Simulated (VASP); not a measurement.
B2SbAs, 4 atoms in the cell. The structure is trigonal, space group R3m (No. 160). Conventional cell: a = 3.642 Å, b = 3.642 Å, c = 17.862 Å, α = 90.00°, β = 90.00°, γ = 120.00°. As (site symmetry 3m) has 4 B at 2.11 to 2.21 Å within 2.8 Å. Sb (site symmetry 3m) has 4 B at 2.26 to 2.33 Å within 3.0 Å. B (site symmetry 3m) has 3 As at 2.21 Å and 1 Sb at 2.33 Å within 2.9 Å. Within 2.8 Å of B (site symmetry 3m) lie 1 As at 2.11 Å and 3 Sb at 2.26 Å. 

```yaml
Program: VASP 6.6.1
Task: single point
Functional: PBE
Potentials_or_basis: VASP PAW PBE potentials, release 64 (As, Sb, B)
Cutoff: 500 eV
k_mesh: 8 × 8 × 8
Occupations: gaussian, width 0.01 eV
Spin: no spin polarisation
Dipole_correction: no
Further_INCAR_settings: ALGO = Normal; EDIFF = 1e-06; NBANDS = 16
```

Potentials or basis: VASP PAW PBE potentials, release 64 (As, Sb, B).

Run with:

```console
$ cat potpaw_PBE.64/As/POTCAR potpaw_PBE.64/Sb/POTCAR potpaw_PBE.64/B/POTCAR > POTCAR
$ mpirun -np 1 vasp_std > vasp.out
```

Hardware: 1 thread of Intel Xeon 8481C, on a shared host.

**Question.** Estimate the wall time of this run.

**Answer.** It took 3.1 min on 1 thread of Intel Xeon 8481C (shared host), peak memory 0.36 GiB. Counts: scf iterations 13, k points 65.
